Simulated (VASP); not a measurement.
Set up this calculation in VASP 6.6.1, as the native input.

```yaml
Task: single point
Functional: PBE
Dispersion: D3(BJ)
Potentials_or_basis: VASP PAW PBE potentials, release 64 (Pt, S)
Cutoff: 400 eV
k_mesh: 9 × 9 × 1
Occupations: gaussian, width 0.05 eV
Spin: no spin polarisation
Dipole_correction: yes
Further_INCAR_settings: ALGO = Normal; EDIFF = 1e-06; NBANDS = 31; NELMDL = -8
```

The structure of PtS2 lies in POSCAR:

```
PtS2
1.0
    3.5412330581      0.0000000000      0.0000000000
   -1.7706165290      3.0667977890      0.0000000000
    0.0000000000      0.0000000000     22.4677902592
Pt S
2 4
Direct
    0.0000000000      0.0000000000      0.2555635200
   -0.3333333333      0.3333333333      0.5089883145
    0.3333333333      0.6666666667      0.3108403207
    0.6666666667      0.3333333333      0.2002867193
    0.0000000000      1.0000000000      0.5642651152
    0.3333333333      0.6666666667      0.4537115138
```

These files were run (other wordings do the same):

INCAR

```
SYSTEM = PtS2
PREC = Accurate
ENCUT = 400
EDIFF = 1E-6
ISMEAR = 0
SIGMA = 0.05
LREAL = .FALSE.
LASPH = .TRUE.
NELM = 120
ALGO = Normal
ISIF = 2
LWAVE = .FALSE.
LCHARG = .FALSE.
LDIPOL = .TRUE.
IDIPOL = 3
DIPOL = 0.5 0.5 0.382
GGA = PE
IVDW = 12
NBANDS = 31
GGA_COMPAT = .FALSE.
NELMDL = -8
```

KPOINTS

```
regular mesh
0
G
  9 9 1
  0 0 0
```

Potentials or basis: VASP PAW PBE potentials, release 64 (Pt, S).

The run is started by

```console
$ cat potpaw_PBE.64/Pt/POTCAR potpaw_PBE.64/S/POTCAR > POTCAR
$ mpirun -np 1 vasp_std > vasp.out
```

Results of the run:

The largest force is 0.230 eV/Å and the band gap on the k mesh is 1.14 eV (least direct gap 1.28 eV). The dispersion energy per atom is -0.322 eV.

Caveat: spin-orbit coupling is left out, which moves the levels of the heavy elements.

Run time: 120 s on 1 thread of Intel Xeon 8481C (shared host), peak memory 0.29 GiB.
